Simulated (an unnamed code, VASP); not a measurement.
## Ca2SeBr6: VASP beside the unnamed code

Contents of INCAR:

```
ALGO = Normal
EDIFF = 1E-6
ENCUT = 500
GGA = RE
GGA_COMPAT = F
ISIF = 2
ISMEAR = -1
LASPH = T
LCHARG = T
LELF = T
LREAL = F
LVHAR = T
LWAVE = F
NBANDS = 44
NELM = 120
PREC = Accurate
SIGMA = 0.1
```

KPOINTS

```
k-points
0
Gamma
  3 3 3
```

Contents of POSCAR:

```
Ca2SeBr6
1.0
    0.0000000000      5.0891380000      5.0891380000
    5.0891380000      0.0000000000      5.0891380000
    5.0891380000      5.0891380000      0.0000000000
Ca Se Br
2 1 6
Direct
    0.2500000000      0.2500000000      0.2500000000
    0.7500000000      0.7500000000      0.7500000000
    0.0000000000      0.0000000000      0.0000000000
    0.7550000000      0.2450000000      0.2450000000
    0.2450000000      0.7550000000      0.2450000000
    0.2450000000      0.7550000000      0.7550000000
    0.7550000000      0.2450000000      0.7550000000
    0.2450000000      0.2450000000      0.7550000000
    0.7550000000      0.7550000000      0.2450000000
```

Input for the unnamed code:

```yaml
crystal:
  lattice:
    - [0.0, 5.089138, 5.089138]
    - [5.089138, 0.0, 5.089138]
    - [5.089138, 5.089138, 0.0]
  atoms:
    - { symbol: Ca, position: [0.25, 0.25, 0.25] }
    - { symbol: Ca, position: [0.75, 0.75, 0.75] }
    - { symbol: Se, position: [0.0, 0.0, 0.0] }
    - { symbol: Br, position: [0.755, 0.245, 0.245] }
    - { symbol: Br, position: [0.245, 0.755, 0.245] }
    - { symbol: Br, position: [0.245, 0.755, 0.755] }
    - { symbol: Br, position: [0.755, 0.245, 0.755] }
    - { symbol: Br, position: [0.245, 0.245, 0.755] }
    - { symbol: Br, position: [0.755, 0.755, 0.245] }
  symmetry: { tolerance: 0.0003 }
kpoints:
  mp_grid: { grid: [3, 3, 3], shift: [0, 0, 0] }
magnetization:
  spin_polarized: false
scf:
  occupations: { method: fermi_dirac }
hamiltonian:
  pseudopotentials: { kind: paw }
  xc: revpbe
basis:
  ecutwfc: 500
output:
  forces: true
  stress: true
  eigenvalues: true
  write_density: true
  write_potential: true
  elf: true
  volumetric_format: npy
```

Alike in both runs: task single point; functional revPBE; k mesh 3 × 3 × 3; no spin polarisation.

```csv
,VASP,unnamed code
version,VASP 6.6.1,unnamed code
potentials or method,"VASP PAW PBE potentials, release 64 (Ca_sv, Se, Br)",PAW plane waves
plane-wave cutoff (eV),500,500
occupations,"fermi-dirac, width 0.1 eV",fermi-dirac
valence electrons in the cell,68,78
```

The unnamed code gave:

| Property | Result |
| --- | --- |
| gap on the k mesh at the Fermi level (eV) | none |
| pressure (GPa) | 5.8 |
| rms of the force components (eV/Å) | 1.085 |

**Question.** Estimate VASP's values.

**Answer.** gap on the k mesh at the Fermi level (eV): none; pressure (GPa): 5.8; rms of the force components (eV/Å): 1.088.

VASP's potentials were made for PBE, not for revPBE. Atom by atom the forces differ by 0.003 eV/Å (rms over components). A gap of «none» marks a metal or a gap that the smearing closes. VASP's potentials hold 68 valence electrons a cell and the unnamed code's 78, so a difference there can come from the potentials and not from the codes.

Time and hardware:

|  | VASP | unnamed code |
| --- | --- | --- |
| wall time | not given | 3 s |
| run on | 1 core | 1 thread |
| processor | Intel Xeon 8481C | AMD EPYC 9R45 (Zen 5) |
| launch command | `mpirun -np 1 vasp_std > vasp.out` | `dft run input.yaml --threads 1 --pin off --max-ram 2560MiB --backend cpu --events-out ev --progress --plain --runs-dir out` |

Each run was timed once on a host shared with other jobs, which can slow it. A time includes anything else that the run computed. The unnamed code was a development build. These times show the scale of the cost.
